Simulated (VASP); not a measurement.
Set up this calculation in VASP 6.6.1, as the native input.

- Task: single point
- Functional: PBE
- Potentials or basis: VASP PAW PBE potentials, release 64 (Mg, H)
- Cutoff: 520 eV
- k mesh: 8 × 8 × 8
- Occupations: gaussian, width 0.02 eV
- Spin: no spin polarisation
- Dipole correction: no
- Further INCAR settings: ALGO = Normal; EDIFF = 1e-06; NBANDS = 13

The structure of MgH2 lies in POSCAR:

```
MgH2
1.0
   -1.8362265995      1.8362265995      4.4782944548
    1.8362265995     -1.8362265995      4.4782944548
    1.8362265995      1.8362265995     -4.4782944548
Mg H
2 4
Direct
    0.0000000000      0.0000000000      0.0000000000
    0.7500000000      0.2500000000      0.5000000000
    0.7847970023      0.7847970023      0.0000000000
    0.9652029977      0.4652029977      0.5000000000
    0.5347970023      0.0347970023      0.5000000000
    0.2152029977      0.2152029977      0.0000000000
```

One way to write it, as run:

INCAR

```
PREC = Accurate ; ENCUT = 520
EDIFF = 1E-6 ; ISMEAR = 0
SIGMA = 0.02 ; LREAL = False
LASPH = True ; NELM = 100
ALGO = Normal ; ISIF = 2
LWAVE = False ; LCHARG = False
GGA = PE ; NBANDS = 13
```

KPOINTS

```
Automatic mesh
0
Gamma
  8 8 8
```

Potentials or basis: VASP PAW PBE potentials, release 64 (Mg, H).

Command:

```bash
$ cat potpaw_PBE.64/Mg/POTCAR potpaw_PBE.64/H/POTCAR > POTCAR
$ mpirun -np 1 vasp_std > vasp.out
```

Results of the run:

```yaml
Pressure: 6.5 GPa
Largest_force: 0.004 eV/Å
Band_gap_on_the_k_mesh: 3.67 eV (least direct gap 4.75 eV)
```

Caveat: the cell stands under pressure.

Run time: 48 s on 1 thread of Intel Xeon 8481C, with other jobs on the host, peak memory 0.26 GiB.
